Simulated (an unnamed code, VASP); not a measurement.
**HfF5 in VASP and in the unnamed code**

The input INCAR:

```
SYSTEM = HfF5
  PREC = Accurate
  ENCUT = 600
  EDIFF = 1E-7
  ISMEAR = 0
  SIGMA = 0.1
  LREAL = .False.
  LASPH = .True.
  NELM = 100
  ALGO = Normal
  ISIF = 3
  LWAVE = .False.
  LCHARG = .False.
  GGA = PE
  IBRION = 2
  NSW = 90
  EDIFFG = -0.04
```

File KPOINTS:

```
Automatic mesh
0
Gamma
  6 6 4
  0 0 0
```

The input POSCAR:

```
HfF5
1.0
    5.0971220800      0.0000000000      0.0000000000
   -2.5485610400      4.4142372000      0.0000000000
    0.0000000000      0.0000000000      3.9665350900
Hf F
1 5
Direct
    0.0000000000      0.0000000000      0.0000000000
    0.3333333300      0.6666666700      0.0000000000
    0.6666666700      0.3333333300      0.0000000000
    0.5000000000      0.0000000000      0.5000000000
    0.5000000000      0.5000000000      0.5000000000
    0.0000000000      0.5000000000      0.5000000000
```

Input for the unnamed code:

```yaml
crystal:
  lattice:
    - [5.09712208, 0.0, 0.0]
    - [-2.54856104, 4.4142372, 0.0]
    - [0.0, 0.0, 3.96653509]
  atoms:
    - { symbol: Hf, position: [0.0, 0.0, 0.0] }
    - { symbol: F, position: [0.33333333, 0.66666667, 0.0] }
    - { symbol: F, position: [0.66666667, 0.33333333, 0.0] }
    - { symbol: F, position: [0.5, 0.0, 0.5] }
    - { symbol: F, position: [0.5, 0.5, 0.5] }
    - { symbol: F, position: [0.0, 0.5, 0.5] }
basis:
  ecutwfc: 420
kpoints:
  mp_grid: { grid: [6, 6, 4] }
hamiltonian:
  xc: pbe
scf:
  occupations: { method: gaussian, width: 0.1 }
  lower_state_search: "off"
output:
  forces: true
  stress: true
  eigenvalues: true
relax:
  adjacent_minimum: "off"
  f_tol: 0.04
  max_steps: 70
  cell: { stress_tol: 0.4 }
```

Change from the starting cell: species swapped into the ScBe5 type (P6/mmm, No. 191).

Alike in both runs: task relaxation of cell and atoms; functional PBE; k mesh 6 × 6 × 4; occupations gaussian, width 0.1 eV; no spin polarisation.

```csv
,VASP,unnamed code
version,VASP 6.6.1,unnamed code
potentials or method,"VASP PAW PBE potentials, release 64 (Hf_pv, F)","scalar-relativistic, plane waves, PAW"
plane-wave cutoff (eV),600,420
valence electrons in the cell,45,61
```

|  | VASP | unnamed code | unnamed code less VASP |
| --- | --- | --- | --- |
| gap on the k mesh at the Fermi level, each at its own relaxed structure (eV) | none | none | - |
| relaxed volume (Å³/atom) | 10.20 | 10.30 | +0.093 |
| relaxed length of the cell vector where the two differ most in proportion (Å) | 4.041 | 4.055 | +0.0142 |

A gap of «none» marks a metal or a gap that the smearing closes. VASP's potentials hold 45 valence electrons a cell and the unnamed code's 61, so a difference there can come from the potentials and not from the codes.

The k mesh is coarse, so the values compare programs but aren't converged. Neither program's run includes spin-orbit coupling. Noted on VASP's run: the volume moved by over 15 %.

How long it took:

- unnamed code: 49 s of wall time on 1 thread of an Intel Xeon Platinum 8259CL (Skylake/Cascade Lake), started by `dft run input.yaml --threads 1 --pin off --max-ram 2560MiB --backend cpu --events-out ev --progress --plain --runs-dir out`.

Each time is that of a single run on a host shared with other jobs, which can slow it. The unnamed code's time covers its whole relaxation, of 11 steps. The unnamed code was a development build. These times show the scale of the cost.
